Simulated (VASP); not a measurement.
# BaTe (P6_3/mmc) in VASP: notebook, part 2 of 2

VASP 6.6.1. Earlier steps stand in the parts before.

### Step 4. Single point, r2SCAN

Input file POSCAR:

```
BaTe
1.0
    4.8953715718      0.0000000000      0.0000000000
   -2.4476857859      4.2395161422      0.0000000000
    0.0000000000      0.0000000000      8.5840689438
Ba Te
2 2
Direct
    0.0000000000      0.0000000000      0.0000000000
    0.0000000000      0.0000000000      0.5000000000
    0.3333333333      0.6666666667      0.2500000000
    0.6666666667      0.3333333333      0.7500000000
```

Input file INCAR.step1:

```
ALGO     = Normal         # electronic algorithm
EDIFF    = 1E-4           # SCF threshold, eV
ENCUT    = 520            # plane-wave cutoff, eV
GGA      = PE             # functional
ISMEAR   = 0              # smearing method
LASPH    = T              # aspherical terms in the spheres
LCHARG   = F              # write CHGCAR
LREAL    = F              # projectors in reciprocal space
LWAVE    = T              # write WAVECAR
NBANDS   = 24             # bands
NELM     = 60             # most SCF steps
PREC     = Accurate       # precision mode
SIGMA    = 0.01           # smearing width, eV
```

Input file INCAR.step2:

```
ALGO     = Normal         # electronic algorithm
EDIFF    = 1E-6           # SCF threshold, eV
ENCUT    = 520            # plane-wave cutoff, eV
ISIF     = 2              # what is computed and relaxed
ISMEAR   = 0              # smearing method
ISTART   = 1            
LASPH    = T              # aspherical terms in the spheres
LCHARG   = T              # write CHGCAR
LELF     = T              # ELF
LMIXTAU  = T            
LREAL    = F              # projectors in reciprocal space
LVHAR    = T            
LWAVE    = F              # write WAVECAR
METAGGA  = R2SCAN         # meta-GGA
NBANDS   = 24             # bands
NELM     = 60             # most SCF steps
PREC     = Accurate       # precision mode
SIGMA    = 0.01           # smearing width, eV
```

Input file KPOINTS:

```
k-points
0
Gamma
  6 6 4
```

The run is started by

```
$ cat potpaw_PBE.64/Ba_sv/POTCAR potpaw_PBE.64/Te/POTCAR > POTCAR
$ cp INCAR.step1 INCAR
$ mpirun -np 1 vasp_std > vasp.out
$ cp INCAR.step2 INCAR
$ mpirun -np 1 vasp_std > vasp.out
```

Run time: 2 min. Hardware: 1 thread of Intel Xeon 6975P-C (Granite Rapids), shared host; peak memory 0.35 GiB.

The run converged. Its results:

```
Free energy            : -111.7403 eV
Pressure               : 0.3 GPa
Band gap on the k mesh : 2.05 eV (least direct gap 2.10 eV)
```

Levels at points of the mesh, in eV from the valence-band top:
```tsv
k point	band 14	band 15	band 16	band 17	band 18	band 19
(0.00, 0.00, 0.00)	-0.25	0.00	0.00	2.10	3.39	3.47
(0.50, 0.00, 0.00)	-1.08	-0.78	-0.37	2.05	3.40	4.95
(0.00, 0.00, 0.50)	-0.56	-0.56	-0.56	3.41	3.41	4.01
(0.50, 0.00, 0.50)	-1.00	-0.76	-0.76	2.86	2.86	4.68
```

Caveat: the PAW data sets were made with another functional, which shifts forces and pressure a little; spin-orbit coupling is left out, which moves the levels of the heavy elements. A k mesh can miss the band edges.

### Step 5. Relaxation of cell and atoms, PBEsol

Input file INCAR:

```
SYSTEM = BaTe
ALGO     = Normal         ! electronic algorithm
EDIFF    = 1E-6           ! SCF threshold, eV
EDIFFG   = -0.005         ! ionic threshold
ENCUT    = 600            ! plane-wave cutoff, eV
GGA      = PS             ! functional
IBRION   = 2              ! ionic algorithm
ISIF     = 3              ! what is computed and relaxed
ISMEAR   = -1             ! smearing method
LASPH    = .TRUE.         ! aspherical terms in the spheres
LCHARG   = .FALSE.        ! write CHGCAR
LREAL    = .FALSE.        ! projectors in reciprocal space
LWAVE    = .FALSE.        ! write WAVECAR
NELM     = 80             ! most SCF steps
NSW      = 80             ! ionic steps
PREC     = Accurate       ! precision mode
SIGMA    = 0.02           ! smearing width, eV
```

Input file KPOINTS:

```
k-points
0
G
  6 6 4
  0 0 0
```

Input file POSCAR:

```
BaTe
1.0
    4.8950485756      0.0000000000      0.0000000000
   -2.4475242878      4.2392364192      0.0000000000
    0.0000000000      0.0000000000      8.5909516559
Ba Te
2 2
Direct
    0.0000000000      0.0000000000      0.0000000000
    0.0000000000      0.0000000000      0.5000000000
    0.3333333333      0.6666666667      0.2500000000
    0.6666666667      0.3333333333      0.7500000000
```

Potentials or basis: VASP PAW PBE potentials, release 64 (Ba_sv, Te).

The run is started by

```
$ cat potpaw_PBE.64/Ba_sv/POTCAR potpaw_PBE.64/Te/POTCAR > POTCAR
$ mpirun -np 1 vasp_std > vasp.out
```

OUTCAR:

```text
SYSTEM = BaTe
   EDIFF = 1E-6
   EDIFFG = -0.005
   ENCUT = 600
   GGA = PS
   IBRION = 2
   ISIF = 3
   ISMEAR = -1
   LASPH = .TRUE.
   LREAL = .FALSE.
   NELM = 80
   NSW = 80
   PREC = Accurate

 ion  position               nearest neighbor table
   1  0.000  0.000  0.000-   3 3.55   4 3.55   3 3.55   4 3.55   4 3.55   3 3.55   2 4.30   2 4.30

   2  0.000  0.000  0.500-   3 3.55   4 3.55   3 3.55   4 3.55   4 3.55   3 3.55   1 4.30   1 4.30

   3  0.333  0.667  0.250-   1 3.55   2 3.55   1 3.55   2 3.55   1 3.55   2 3.55
   4  0.667  0.333  0.750-   1 3.55   2 3.55   1 3.55   2 3.55   1 3.55   2 3.55

  LATTYP: Found a hexagonal cell.
 ALAT       =     4.8950485756
 C/A-ratio  =     1.7550288875

  Lattice vectors:

 A1 = (   4.8950485756,   0.0000000000,   0.0000000000)
 A2 = (  -2.4475242878,   4.2392364192,   0.0000000000)
 A3 = (   0.0000000000,   0.0000000000,   8.5909516559)

Analysis of symmetry for initial positions (statically):
=====================================================================
 Subroutine PRICEL returns:
 Original cell was already a primitive cell.

 Routine SETGRP: Setting up the symmetry group for a
 hexagonal supercell.

 Subroutine GETGRP returns: Found 24 space group operations
 (whereof 12 operations were pure point group operations)
 out of a pool of 24 trial point group operations.

The static configuration has the point symmetry D_3d.
 The point group associated with its full space group is D_6h.

Analysis of symmetry for dynamics (positions and initial velocities):
=====================================================================
 Subroutine PRICEL returns:
 Original cell was already a primitive cell.

 Routine SETGRP: Setting up the symmetry group for a
 hexagonal supercell.

 Subroutine GETGRP returns: Found 24 space group operations
 (whereof 12 operations were pure point group operations)
 out of a pool of 24 trial point group operations.

The dynamic configuration has the point symmetry D_3d.
 The point group associated with its full space group is D_6h.
[... 107 lines left out ...]
   POTIM  = 0.5000    time-step for ionic-motion
   TEBEG  =    0.0;   TEEND  =   0.0 temperature during run
   PSTRESS=    0.0 pullay stress
   NELECT =      32.0000    total number of electrons
   NUPDOWN=      -1.0000    fix difference up-down
   EMIN   =  10.00;   EMAX   =-10.00  energy-range for DOS
   EFERMI =   0.00;   METHOD = LEGACY
   ISMEAR =    -1;   SIGMA  =   0.02  broadening in eV -4-tet -1-fermi 0-gaus
   EFERMI_NEDOS =   21; number of points for ismear=-14 and -15
   IALGO  =     38    algorithm
   IMIX   =      4    mixing-type and parameters
     AMIX     =   0.40;   BMIX     =  1.00
     AMIX_MAG =   1.60;   BMIX_MAG =  1.00
  volume/ion in A,a.u.               =      44.57       300.76
  Fermi-wavevector in a.u.,A,eV,Ry     =   0.923484  1.745132 11.603365  0.852823
  Thomas-Fermi vector in A             =   2.049126
   LORBIT       =      0    0 simple, 1 ext, 2 COOP (PROOUT), +10 PAW based schemes
   GGA     = PS    functional components
   LHFCALC =     F    Hartree Fock is set to
   AEXX    =    0.0000 exact exchange contribution
   IVDW    =     0    specifies the selected vdW correction
   LEPSILON=     F    determine dielectric tensor
   LRPA    =     F    only Hartree local field effects (RPA)
 conjugate gradient relaxation of ions
 non-spin polarized calculation
  energy-cutoff  :      600.00
  volume of cell :      178.27
 maximum number of plane-waves:      5986
 NGX is ok and might be reduce to    40

--------------------------------------- Ionic step        1  -------------------------------------------

 number of electron      31.9999999 magnetization

 Free energy of the ion-electron system (eV)
  ---------------------------------------------------
  ext. energy  EPLUGINS =         0.00000000
  ---------------------------------------------------
  free energy    TOTEN  =       -18.04806179 eV

  energy without entropy =      -18.04806179  energy(sigma->0) =      -18.04806179

------------------------ aborting loop because EDIFF is reached ----------------------------------------

  FORCE on cell =-STRESS in cart. coord.  units (eV):
  Direction    XX          YY          ZZ          XY          YZ          ZX
  --------------------------------------------------------------------------------------
  -------------------------------------------------------------------------------------
  Total       -1.1886640     -1.1886640     -1.2480015      0.0000000      0.0000000      0.0000000
  in kB      -10.6827674    -10.6827674    -11.2160462      0.0000000      0.0000000      0.0000000
  external PRESSURE =     -10.8605270 kB  Pullay stress =       0.0000000 kB
[... 215 lines left out ...]
--------------------------------------- Ionic step        7  -------------------------------------------

 number of electron      31.9999999 magnetization

 Free energy of the ion-electron system (eV)
  ---------------------------------------------------
  ext. energy  EPLUGINS =         0.00000000
  ---------------------------------------------------
  free energy    TOTEN  =       -18.07149134 eV

  energy without entropy =      -18.07149134  energy(sigma->0) =      -18.07149134

 E-fermi :   2.7555     XC(G=0):  -8.3929

 val. band max:        2.2749509829   @ k =   0.0000   0.0000   0.0000
 cond. band min:       3.7906633242   @ k =   0.5000   0.0000   0.0000
 fundamental gap:      1.5157123413
 Fermi energy:         2.7555037567

 k-point     1 :       0.0000    0.0000    0.0000
  band No.  band energies     occupation
      1     -24.9141      2.00000
      2     -24.8851      2.00000
      3     -10.6080      2.00000
      4     -10.0569      2.00000
      5     -10.0569      2.00000
      6     -10.0000      2.00000
[... 503 lines left out ...]
  FREE ENERGIE OF THE ION-ELECTRON SYSTEM (eV)
  ---------------------------------------------------
  free  energy   TOTEN  =       -18.0714913394 eV

  energy  without entropy=      -18.0714913394  energy(sigma->0) =      -18.07149134

 reached required accuracy - stopping structural energy minimisation
```

OSZICAR:

```text
N       E                     dE             d eps       ncg     rms          rms(c)
DAV:   1     0.228795860883E+03    0.22880E+03   -0.13472E+04   840   0.147E+03
DAV:   2     0.156537102599E+01   -0.22723E+03   -0.22058E+03  1152   0.235E+02
DAV:   3    -0.175451913246E+02   -0.19111E+02   -0.18978E+02  1096   0.771E+01
DAV:   4    -0.183188244933E+02   -0.77363E+00   -0.77294E+00  1280   0.138E+01
[... 50 lines left out ...]
DAV:   2    -0.180715178843E+02    0.86744E-04   -0.18325E-04  1072   0.852E-02    0.243E-02
DAV:   3    -0.180714875006E+02    0.30384E-04   -0.11553E-04  1080   0.615E-02    0.685E-03
DAV:   4    -0.180714891782E+02   -0.16776E-05   -0.47853E-06   936   0.799E-03    0.619E-03
DAV:   5    -0.180714910783E+02   -0.19001E-05   -0.62242E-07   476   0.510E-03    0.857E-04
DAV:   6    -0.180714913394E+02   -0.26116E-06   -0.18789E-07   456   0.241E-03
   7 F= -.18071491E+02 E0= -.18071491E+02  d E =-.819257E-05
```

Wall time 2.4 min (1 thread of Intel Xeon 6975P-C (Granite Rapids), shared host); peak memory 0.39 GiB.

Results:

| Quantity | Value |
| --- | --- |
| Free energy | -18.0715 eV |
| Relaxed volume | 42.89 Å³/atom |
| Relaxed cell | a = 4.828 Å, b = 4.828 Å, c = 8.497 Å, α = 90.00°, β = 90.00°, γ = 120.00° |
| Space group after relaxing (to 0.1 Å) | P6_3/mmc (No. 194) |
| Energy gained by relaxing | 5.9 meV/atom |
| Ionic steps | 7 |
| Pressure after relaxing | 0.0 GPa |
| Band gap on the k mesh | 1.52 eV (least direct gap 1.57 eV) |

Step by step:
```csv
step,energy change (eV),largest force (eV/Å),pressure (GPa),volume (Å³)
1,0.0000,0.0000,-1.09,178.27
2,-0.0226,0.0000,0.19,170.59
3,-0.0233,0.0000,0.00,171.64
4,-0.0233,0.0000,-0.02,171.77
5,-0.0234,0.0000,-0.02,171.73
6,-0.0234,0.0000,-0.02,171.70
7,-0.0234,0.0000,0.01,171.54
```

Final structure:
```
CELL_PARAMETERS angstrom
4.82814 0.00000 0.00000
-2.41407 4.18130 0.00000
0.00000 0.00000 8.49734
ATOMIC_POSITIONS crystal
Ba 0.00000 0.00000 0.00000
Ba 0.00000 0.00000 0.50000
Te 0.33333 0.66667 0.25000
Te 0.66667 0.33333 0.75000
```

Levels at points of the mesh, in eV from the valence-band top:
```csv
k point,band 12,band 13,band 14,band 15,band 16,band 17,band 18,band 19,band 20
"(0.00, 0.00, 0.00)",-1.05,-1.05,-0.26,0.00,0.00,1.57,2.71,2.99,2.99
"(0.50, 0.00, 0.00)",-1.57,-1.19,-1.12,-0.78,-0.38,1.52,2.87,4.47,4.60
"(0.00, 0.00, 0.50)",-1.58,-0.62,-0.62,-0.62,-0.62,2.91,2.91,3.52,3.52
"(0.50, 0.00, 0.50)",-1.86,-1.06,-1.06,-0.82,-0.82,2.35,2.35,4.13,4.13
```

Caveat: the PAW data sets were made with another functional, which shifts forces and pressure a little; spin-orbit coupling is left out, which moves the levels of the heavy elements. A k mesh can miss the band edges.

### Step 6. Single point, PBE, non-collinear spin, zero start, spin-orbit coupling

Input file INCAR:

```
PREC = Accurate
ENCUT = 520
EDIFF = 1E-6
ISMEAR = 0
SIGMA = 0.01
LREAL = False
LASPH = True
NELM = 150
ALGO = Normal
ISIF = 2
LWAVE = False
LCHARG = True
MAGMOM = 0 0 0 0 0 0 0 0 0 0 0 0
LORBIT = 11
LSORBIT = True
GGA_COMPAT = False
LORBMOM = True
GGA = PE
LVHAR = True
NBANDS = 46
```

Input file KPOINTS:

```
regular mesh
0
Gamma
  6 6 4
```

Input file POSCAR:

```
BaTe
1.0
    4.8953715718      0.0000000000      0.0000000000
   -2.4476857859      4.2395161422      0.0000000000
    0.0000000000      0.0000000000      8.5840689438
Ba Te
2 2
Direct
    0.0000000000      0.0000000000      0.0000000000
    0.0000000000      0.0000000000      0.5000000000
    0.3333333333      0.6666666667      0.2500000000
    0.6666666667      0.3333333333      0.7500000000
```

Potentials or basis: VASP PAW PBE potentials, release 64 (Ba_sv, Te).

The run is started by

```
$ cat potpaw_PBE.64/Ba_sv/POTCAR potpaw_PBE.64/Te/POTCAR > POTCAR
$ mpirun -np 1 vasp_ncl > vasp.out
```

Run time: 12 min. Hardware: 1 thread of AMD EPYC 7R13, shared host; peak memory 0.74 GiB.

It converged, with:

```
Free energy                                           : -17.5435 eV
Pressure                                              : 0.4 GPa
Net moment                                            : 0.00 μB per cell
Valence electrons inside the program's atomic spheres : Ba 7.87; Te 3.46
```

Stress tensor (GPa, compression positive):
```
0.35 0.00 0.00
0.00 0.35 0.00
0.00 0.00 0.44
```

Moments on the atoms (μB; x, y, z):
```
Ba  0.00 0.00 0.00
Ba  0.00 0.00 0.00
Te  0.00 0.00 0.00
Te  0.00 0.00 0.00
```

### Step 7. Overview

| task | level | potentials or basis | spin | cell | cutoff (eV) | smearing | gap on the mesh (eV) | pressure (GPa) |
| --- | --- | --- | --- | --- | --- | --- | --- | --- |
| single point | LDA | VASP PAW LDA potentials, release 64 (Ba_sv, Te) | off | a = 4.895, b = 4.895, c = 8.584 Å, angles 90.0, 90.0, 120.0°, 4 atoms | 520 | gaussian 0.01 eV | 1.53 | -2.0 |
| single point | r2SCAN | VASP PAW PBE potentials, release 64 (Ba_sv, Te) | off | a = 4.895, b = 4.895, c = 8.584 Å, angles 90.0, 90.0, 120.0°, 4 atoms | 520 | fermi-dirac 0.02 eV | 2.05 | 0.3 |
| single point | r2SCAN | VASP PAW PBE potentials, release 64 (Ba_sv, Te) | off | a = 4.895, b = 4.895, c = 8.584 Å, angles 90.0, 90.0, 120.0°, 4 atoms | 520 | gaussian 0.01 eV | 2.05 | 0.3 |
| relaxation of cell and atoms | PBEsol | VASP PAW PBE potentials, release 64 (Ba_sv, Te) | off | relaxed from a = 4.895, b = 4.895, c = 8.591 Å, angles 90.0, 90.0, 120.0°, 4 atoms | 600 | fermi-dirac 0.02 eV | 1.52 | 0.0 |
| single point | PBE | VASP PAW PBE potentials, release 64 (Ba_sv, Te) | non-collinear, zero start, SOC | a = 4.895, b = 4.895, c = 8.584 Å, angles 90.0, 90.0, 120.0°, 4 atoms | 520 | gaussian 0.01 eV | - | 0.4 |

Alike in all rows: k mesh 6 × 6 × 4.

Caveats: spin-orbit coupling is left out, which moves the levels of the heavy elements (at least some runs); the PAW data sets were made with another functional, which shifts forces and pressure a little (at least some runs).

Absolute energies hang on the potentials; compare differences alone.
